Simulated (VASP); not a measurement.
**Mg3CdSe4: relaxation of cell and atoms with PBE**

The system is Mg3CdSe4.

```
Mg Cd Se
1.0
     4.46666    0.00000    0.00000
     0.00000    4.46666    0.00000
     0.00000    0.00000   12.56527
Mg Cd Se
3 1 4
Direct
  0.50000 0.50000 0.74759
  0.00000 0.00000 0.50000
  0.50000 0.50000 0.25241
  0.00000 0.00000 0.00000
  0.00000 0.50000 0.62406
  0.50000 0.00000 0.37594
  0.00000 0.50000 0.12904
  0.50000 0.00000 0.87096
```

The cell was generated, and may not be a known phase.

```yaml
Program: VASP 6.6.1
Task: relaxation of cell and atoms
Functional: PBE
Potentials_or_basis: VASP PAW PBE potentials, release 64 (Mg, Cd, Se)
Cutoff: 600 eV
k_mesh: 3 × 3 × 1
Occupations: gaussian, width 0.15 eV
Spin: no spin polarisation
Dipole_correction: no
Further_INCAR_settings: ALGO = Normal; EDIFF = 1e-07; IBRION = 2; EDIFFG = -0.08; NSW = 36; ISIF = 3
```

```
Relaxed volume                        : 27.62 Å³/atom
Relaxed cell                          : a = 4.335 Å, b = 4.335 Å, c = 11.763 Å, α = 90.00°, β = 90.00°, γ = 90.00°
Space group after relaxing (to 0.1 Å) : P-4m2 (No. 115)
Energy gained by relaxing             : 56.4 meV/atom
Ionic steps                           : 8
Pressure after relaxing               : 0.1 GPa
Largest force after relaxing          : 0.037 eV/Å
Band gap on the k mesh                : 1.87 eV
```

Forces on the atoms (eV/Å):
```
Mg   0.000  0.000 -0.004
Mg   0.000  0.000  0.000
Mg   0.000  0.000  0.004
Cd   0.000  0.000  0.000
Se   0.000  0.000 -0.037
Se   0.000  0.000  0.037
Se   0.000  0.000 -0.005
Se   0.000  0.000  0.005
```

The path:
```
step  energy change (eV)  largest force (eV/Å)  pressure (GPa)  volume (Å³)
   1              0.0000                0.2095           -4.23       250.69
   2             -0.4282                0.2769            0.02       221.88
   3             -0.4282                0.2773            0.04       221.76
   4             -0.4363                0.1757            0.03       221.68
   5             -0.4437                0.1622            0.01       221.46
   6             -0.4478                0.0891           -0.02       221.48
   7             -0.4497                0.0866           -0.05       221.49
   8             -0.4508                0.0375            0.05       220.99
```

Final structure:
```yaml
crystal:
  lattice:
    - [4.33451, 0.00000, 0.00000]
    - [0.00000, 4.33451, 0.00000]
    - [0.00000, 0.00000, 11.76258]
  atoms:
    - { symbol: Mg, position: [0.50000, 0.50000, 0.74499] }
    - { symbol: Mg, position: [0.00000, 0.00000, 0.50000] }
    - { symbol: Mg, position: [0.50000, 0.50000, 0.25501] }
    - { symbol: Cd, position: [0.00000, 0.00000, 0.00000] }
    - { symbol: Se, position: [0.00000, 0.50000, 0.62298] }
    - { symbol: Se, position: [0.50000, 0.00000, 0.37702] }
    - { symbol: Se, position: [0.00000, 0.50000, 0.13436] }
    - { symbol: Se, position: [0.50000, 0.00000, 0.86564] }
```

Levels at points of the mesh, in eV from the valence-band top:
```csv
k point,band 19,band 20,band 21,band 22,band 23,band 24
"(0.00, 0.00, 0.00)",-0.01,0.00,0.00,1.87,3.36,4.20
```

It took 6.1 min on 1 thread of Intel Xeon 8481C (shared host), peak memory 0.38 GiB.

Caveat: the k points lie up to 0.53 Å⁻¹ apart in the final cell; the relaxation stopped at a loose force limit of 0.08 eV/Å, so its end isn't a converged minimum.
